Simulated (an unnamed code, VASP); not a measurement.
One calculation of B2AsN, two programs

INCAR

```
PREC = Accurate
ENCUT = 700
EDIFF = 1E-6
ISMEAR = -1
SIGMA = 0.02
LREAL = False
LASPH = True
NELM = 120
ALGO = Normal
ISIF = 2
LWAVE = False
LCHARG = True
GGA = PE
LELF = True
LVHAR = True
NBANDS = 21
GGA_COMPAT = False
```

KPOINTS

```
regular mesh
0
Gamma
  10 10 10
```

POSCAR

```
B2AsN
1.0
    1.4897810349      0.8368217242      4.9512440205
   -1.5301443267      0.9067329963      4.9512440205
    0.0403632918     -1.7435547205      4.9512440205
N As B
1 1 2
Direct
    0.0171155622     -0.0161629239      0.0117109278
    0.4989061795      0.4990163977      0.5004810491
    0.6152698805      0.6680553681      0.6274791015
    0.1187083777      0.0990911581      0.1103289217
```

Input for the unnamed code:

```yaml
crystal:
  lattice:
    - [1.4897810349, 0.8368217242, 4.9512440205]
    - [-1.5301443267, 0.9067329963, 4.9512440205]
    - [0.0403632918, -1.7435547205, 4.9512440205]
  atoms:
    - { symbol: "N", position: [0.0171155622, -0.0161629239, 0.0117109278] }
    - { symbol: As, position: [0.4989061795, 0.4990163977, 0.5004810491] }
    - { symbol: B, position: [0.6152698805, 0.6680553681, 0.6274791015] }
    - { symbol: B, position: [0.1187083777, 0.0990911581, 0.1103289217] }
kpoints:
  mp_grid: { grid: [10, 10, 10] }
  band_path:
    path:
      - [0.0, 0.0, 0.0]
      - [-0.5, -0.5, -0.5]
      - [-0.5, -0.187334324, -0.812665676]
      - [-0.187334324, 0.187334324, -0.5]
      - [0.0, 0.0, -0.5]
      - [0.0, 0.343667162, -0.343667162]
      - [-0.343667162, 0.0, -0.656332838]
      - [-0.5, 0.0, -0.5]
      - [0.119792, 0.075521, 0.115885]
      - [0.0, 0.5, 0.5]
    npoints: 1
hamiltonian:
  xc: pbe
scf:
  occupations: { method: fermi_dirac, width: 0.02 }
  n_extra_bands: 5
output:
  forces: true
  stress: true
  eigenvalues: true
  write_density: true
  write_potential: true
  elf: true
  volumetric_format: npy
```

Change from the starting cell: shear_xy strain -4.6%.

Alike in both runs: task single point; functional PBE; k mesh 10 × 10 × 10; occupations fermi-dirac, width 0.02 eV; no spin polarisation.

|  | VASP | unnamed code |
| --- | --- | --- |
| version | VASP 6.6.1 | unnamed code |
| potentials or method | VASP PAW PBE potentials, release 64 (N, As_d, B) | plane waves, PAW |
| plane-wave cutoff (eV) | 700 | 420 |
| valence electrons in the cell | 26 | 26 |

```tsv
	VASP	unnamed code	unnamed code less VASP
pressure (GPa)	3.7	3.9	+0.22
traceless stress, the component that is largest in VASP (GPa)	2.90	2.89	-0.006
rms of the force components (eV/Å)	0.087	0.099	+0.0116
```

Atom by atom the forces differ by 0.015 eV/Å (rms over components). The functional is the same, so the differences come from potentials, cutoffs and numerics.

Run times:

- unnamed code: 15 s of wall time on 4 threads (processor not recorded), started by `dft run input.yaml --threads 4 --pin off --max-ram 3686MiB --backend cpu --events-out ev --progress --plain --runs-dir out`.

Each run was timed once on a host shared with other jobs, which can slow it. A run may also have computed things that aren't shown. The unnamed code was a development build.
